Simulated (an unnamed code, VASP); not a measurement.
# Si16Ni16H in VASP and in the unnamed code

```
Si Ni H
1.0
    -5.13841    3.39706    5.59850
     5.13841   -3.39706    5.59850
     5.13841    3.39706   -5.59850
Si Ni H
16 16 1
Direct
  0.16813 0.20912 0.77752
  0.18018 0.70401 0.24948
  0.67375 0.20873 0.28797
  0.66985 0.70799 0.78697
  0.33962 0.29085 0.21611
  0.32729 0.79594 0.74390
  0.83365 0.29107 0.70535
  0.83801 0.79200 0.20670
  0.33939 0.12416 0.54128
  0.33151 0.61913 0.03263
  0.83355 0.11891 0.03407
  0.83570 0.61769 0.52660
  0.16833 0.37576 0.45230
  0.17598 0.88061 0.96076
  0.67399 0.38098 0.95938
  0.67198 0.88226 0.46693
  0.46934 0.10033 0.87905
  0.47713 0.59540 0.37895
  0.97145 0.09688 0.37542
  0.95957 0.59520 0.85873
  0.03825 0.39948 0.11439
  0.03051 0.90461 0.61459
  0.53618 0.40314 0.61818
  0.54802 0.90456 0.13464
  0.03630 0.41368 0.62458
  0.03538 0.91442 0.12444
  0.53187 0.41031 0.12391
  0.53706 0.91416 0.63047
  0.47125 0.08611 0.36878
  0.47238 0.58566 0.86928
  0.97580 0.08965 0.86964
  0.97055 0.58563 0.36295
  0.25375 0.74943 0.49668
```

Alike in both runs: task single point; functional PBE; k mesh 2 × 2 × 2; occupations methfessel-paxton of order 1, width 0.1 eV; no spin polarisation.

|  | VASP | unnamed code |
| --- | --- | --- |
| version | VASP 6.6.1 | unnamed code |
| potentials or method | VASP PAW PBE potentials, release 64 (Si, Ni, H) | plane-wave PAW DFT |
| plane-wave cutoff (eV) | 520 | 420 |
| valence electrons in the cell | 225 | 353 |

|  | VASP | unnamed code | unnamed code less VASP |
| --- | --- | --- | --- |
| rms of the force components (eV/Å) | 0.157 | 0.159 | +0.0018 |

Atom by atom the forces differ by 0.007 eV/Å (rms over components). VASP's potentials hold 225 valence electrons a cell and the unnamed code's 353, so a difference there can come from the potentials and not from the codes.

The k mesh is coarse, so the values compare programs but aren't converged.

Run times:

- unnamed code: 6.2 s of wall time on 8 threads of an AMD EPYC 7R43 (Zen 3), started by `dft run input.yaml --threads 8 --pin off --max-ram 18841MiB --backend cpu --events-out ev --progress --plain --runs-dir out`.

Each time is that of a single run on a shared host, so it is rough. A time includes anything else that the run computed. The unnamed code was a development build. These times show the scale of the cost.
